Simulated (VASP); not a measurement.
A run of VASP 6.6.1 is set up as follows.

File INCAR:

```
ALGO = Normal
EDIFF = 1E-7
ENCUT = 520
GGA = PE
ISIF = 2
ISMEAR = 0
IVDW = 12
LASPH = True
LCHARG = True
LELF = True
LREAL = False
LVHAR = True
LWAVE = False
NBANDS = 17
NELM = 60
PREC = Accurate
SIGMA = 0.03
```

Contents of KPOINTS:

```
k-points
0
Gamma
  10 10 10
```

Contents of POSCAR:

```
PbSe
1.0
   -0.2530347053      2.9827424356      3.0670873374
    2.9827424356     -0.2530347053      3.0670873374
    2.7297077303      2.7297077303      0.0000000000
Pb Se
1 1
Direct
    0.0000000000      0.0000000000      0.0000000000
    0.5000000000      0.5000000000      0.5000000000
```

Potentials or basis: VASP PAW PBE potentials, release 64 (Pb_d, Se).

The run is started by

```console
$ cat potpaw_PBE.64/Pb_d/POTCAR potpaw_PBE.64/Se/POTCAR > POTCAR
$ mpirun -np 1 vasp_std > vasp.out
```

Problem. Estimate the band gap on the k mesh.

Solution. Zero (bands 10 and 11 overlap by 0.63 eV).

Problem. Estimate the dispersion energy per atom.

Solution. -0.390 eV.

Problem. What does it give for the pressure?

Solution. 3.2 GPa.

Stress tensor (GPa, compression positive):
```
4.83 2.69 0.00
2.69 4.83 0.00
0.00 0.00 0.05
```

Caveat: the cell stands under pressure; semilocal functionals underestimate gaps, and a narrow one can read as zero; spin-orbit coupling is left out, which moves the levels of the heavy elements.

Timing: the PBE+D3(BJ) single point behind this (2 atoms in its input) took 47 s (wall time) on one MPI rank of Intel Xeon 6975P-C (Granite Rapids). The host was shared with other jobs, which can slow a run.
